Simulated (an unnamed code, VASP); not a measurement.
This is a calculation of AlP for the unnamed code.

Contents of input.yaml:

```yaml
crystal:
  lattice:
    - [0.0, 2.7072075025, 2.7072075025]
    - [2.7072075025, 0.0, 2.7072075025]
    - [2.7072075025, 2.7072075025, 0.0]
  atoms:
    - { symbol: P, position: [0.75, 0.75, 0.75] }
    - { symbol: Al, position: [0.0, 0.0, 0.0] }
hamiltonian:
  xc: lda
  pseudopotentials: { kind: paw }
kpoints:
  mp_grid: { grid: [8, 8, 8] }
scf:
  occupations: { method: fermi_dirac, width: 0.05 }
output:
  forces: true
  stress: true
  eigenvalues: true
```

Potentials or basis: unnamed-code PAW.

Command:

```console
$ dft run input.yaml --threads 1 --pin off --max-ram 3584MiB --backend cpu --events-out ev --progress --plain --runs-dir out
```

Task: Translate it to VASP 6.6.1. Potentials there: VASP PAW LDA potentials, release 64 (P, Al).

Result: As run (the cutoff follows the program's own potentials):

Contents of INCAR:

```
SYSTEM = AlP
ALGO = Normal
EDIFF = 1E-6
ENCUT = 500
GGA = CA
GGA_COMPAT = .False.
ISIF = 2
ISMEAR = -1
LASPH = .True.
LCHARG = .True.
LELF = .True.
LREAL = .False.
LVHAR = .True.
LWAVE = .False.
NBANDS = 11
NELM = 120
PREC = Accurate
SIGMA = 0.05
```

KPOINTS

```
k-points
0
Gamma
  8 8 8
  0 0 0
```

File POSCAR:

```
AlP
1.0
    0.0000000000      2.7072075025      2.7072075025
    2.7072075025      0.0000000000      2.7072075025
    2.7072075025      2.7072075025      0.0000000000
P Al
1 1
Direct
    0.7500000000      0.7500000000      0.7500000000
    0.0000000000      0.0000000000      0.0000000000
```

Potentials or basis: VASP PAW LDA potentials, release 64 (P, Al).

Launch:

```bash
$ cat potpaw_LDA.64/P/POTCAR potpaw_LDA.64/Al/POTCAR > POTCAR
$ mpirun -np 1 vasp_std > vasp.out
```

Both were run:

|  | VASP | unnamed code | unnamed code less VASP |
| --- | --- | --- | --- |
| gap on the k mesh at the Fermi level (eV) | 1.39 | 1.40 | +0.006 |
| least direct gap on the mesh (eV) | 3.33 | 3.32 | -0.013 |
| pressure (GPa) | 1.0 | 1.0 | -0.06 |

LDA's correlation is that of Perdew and Zunger in VASP and of Perdew and Wang (1992) in the unnamed code.

Run times:

|  | unnamed code | VASP |
| --- | --- | --- |
| wall time | 1 s | not given |
| run on | 1 thread | 1 core |
| processor | Intel Xeon at 2.3 GHz | Intel Xeon Platinum 8375C (Ice Lake) |
| launch command | `dft run input.yaml --threads 1 --pin off --max-ram 3584MiB --backend cpu --events-out ev --progress --plain --runs-dir out` | `mpirun -np 1 vasp_std > vasp.out` |

Each time is that of a single run on a shared host, so it is rough. A run may also have computed things that aren't shown. The unnamed code was a development build. These times show the scale of the cost.
